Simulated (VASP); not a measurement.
A run of VASP 6.6.1 is set up as follows.

Contents of INCAR:

```
SYSTEM = MoS2
ALGO = Normal
EDIFF = 1E-7
ENCUT = 520
GGA = PS
ISIF = 2
ISMEAR = -1
LASPH = .True.
LCHARG = .True.
LDAU = .True.
LDAUJ = 0 0
LDAUL = 2 -1
LDAUPRINT = 1
LDAUTYPE = 2
LDAUU = 4 0
LELF = .True.
LMAXMIX = 4
LREAL = .False.
LVHAR = .True.
LWAVE = .False.
NBANDS = 20
NELM = 150
PREC = Accurate
SIGMA = 0.05
```

KPOINTS

```
k-points
0
Gamma
  10 10 10
  0 0 0
```

The input POSCAR:

```
MoS2
1.0
    1.5800000000      0.9122134253      6.1500000000
   -1.5800000000      0.9122134253      6.1500000000
    0.0000000000     -1.8244268506      6.1500000000
Mo S
1 2
Direct
    0.0000000000      0.0000000000      0.0000000000
    0.4170000000      0.4170000000      0.4170000000
    0.2500000000      0.2500000000      0.2500000000
```

Potentials or basis: VASP PAW PBE potentials, release 64 (Mo_sv, S).

Run with:

```sh
$ cat potpaw_PBE.64/Mo_sv/POTCAR potpaw_PBE.64/S/POTCAR > POTCAR
$ mpirun -np 1 vasp_std > vasp.out
```

Task: Estimate the largest force.

Result: 0.537 eV/Å.

Task: Predict the pressure.

Result: 2.8 GPa.

Task: Estimate the band gap on the k mesh.

Result: 0.95 eV (least direct gap 1.90 eV).

Eigenvalues of the final occupation matrices:
| site | spin | trace | eigenvalues |
| --- | --- | --- | --- |
| site 1 d | 1 | 1.98 | 0.38 0.38 0.39 0.39 0.42 |
| site 1 d | 2 | 1.98 | 0.38 0.38 0.39 0.39 0.42 |

Caveat: the PAW data sets were made with another functional, which shifts forces and pressure a little. A k mesh can miss the band edges.

Cost: the PBEsol+U single point behind this (3 atoms in its input) needed 2.9 min of wall time on one MPI rank of Intel Xeon 6975P-C (Granite Rapids). The host was shared with other jobs, which can slow a run.
